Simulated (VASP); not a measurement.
Wanted: the native input for a VASP 6.6.1 run.

```yaml
Task: single point
Functional: SVWN5
Potentials_or_basis: VASP PAW PBE potentials, release 64 (Cu_sv_GW, O)
Cutoff: 820 eV
k_mesh: 10 × 10 × 5
Occupations: fermi-dirac, width 0.05 eV
Spin: no spin polarisation
Dipole_correction: no
Further_INCAR_settings: ALGO = Normal; EDIFF = 1e-06; NBANDS = 33
```

The structure of CuO lies in POSCAR:

```
CuO
1.0
    2.2940437287     -1.6763657078      0.0000000000
    2.2940437287      1.6763657078      0.0000000000
   -0.8326750593      0.0000000000      4.9546185987
Cu O
2 2
Direct
    0.5000000000      0.0000000000      0.5000000000
    0.0000000000      0.5000000000      0.0000000000
    0.4184000000      0.5816000000      0.7500000000
    0.5816000000      0.4184000000      0.2500000000
```

The input as run:

INCAR

```
SYSTEM = CuO
PREC = Accurate
ENCUT = 820
EDIFF = 1E-6
ISMEAR = -1
SIGMA = 0.05
LREAL = .FALSE.
LASPH = .TRUE.
NELM = 120
ALGO = Normal
ISIF = 2
LWAVE = .FALSE.
LCHARG = .FALSE.
GGA = VW
NBANDS = 33
GGA_COMPAT = .FALSE.
```

KPOINTS

```
regular mesh
0
G
  10 10 5
  0 0 0
```

Potentials or basis: VASP PAW PBE potentials, release 64 (Cu_sv_GW, O).

Run with:

```bash
$ cat potpaw_PBE.64/Cu_sv_GW/POTCAR potpaw_PBE.64/O/POTCAR > POTCAR
$ mpirun -np 1 vasp_std > vasp.out
```

It gave:

The pressure is 1.5 GPa, the largest force is 0.256 eV/Å and the band gap on the k mesh is zero (bands 25 and 26 overlap by 0.60 eV).

Caveat: the PAW data sets were made with another functional, which shifts forces and pressure a little; semilocal functionals often make such compounds metallic where correlation or magnetic order opens a gap, which also shifts bond lengths.

Run time: 6.9 min on 1 thread of Intel(R) Xeon(R) 6975P-C (Granite Rapids), on a shared host, peak memory 0.42 GiB.
